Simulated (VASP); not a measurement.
Runs of VASP 6.6.1 on CsSnBr3. The structure is that of space group Pm-3m (No. 221), or close to it. The cells are those of the table. 

| cell | gap on the mesh (eV) | pressure (GPa) |
| --- | --- | --- |
| a = 5.800 Å, 5 atoms | 1.80 | -0.5 |
| a = 5.878 Å, 5 atoms | 1.86 | -1.2 |
| a = 5.760 Å, 5 atoms | (c) | -0.1 |
| a = 5.916 Å, 5 atoms | (a) | -1.5 |
| a = 5.954 Å, 5 atoms | 1.93 | (b) |

Alike in all rows: task single point; level PBEsol; potentials or basis VASP PAW PBE potentials, release 64 (Cs_sv, Sn_d, Br); no spin polarisation; k mesh 5 × 5 × 5; cutoff (eV) 500; smearing fermi-dirac 0.05 eV.

**Question.** Estimate the missing entries.

**Answer.** (a) 1.90; (b) -1.8; (c) 1.76.

Caveats: the PAW data sets were made with another functional, which shifts forces and pressure a little; spin-orbit coupling is left out, which moves the levels of the heavy elements; an odd mesh through Γ misses points on the zone boundary, where band edges can lie.

A k mesh can miss the band edges, and the runs leave out spin-orbit coupling on Br, Cs, Sn.

Time and hardware: 5 timed runs behind this (PBEsol single point; inputs of 5 atoms) took 80 s to 1.9 min of wall time each (median 90 s), on one MPI rank of Intel Xeon 8259CL. Launch command: `mpirun -np 1 vasp_std > vasp.out`. The hosts were shared, so the times are rough.
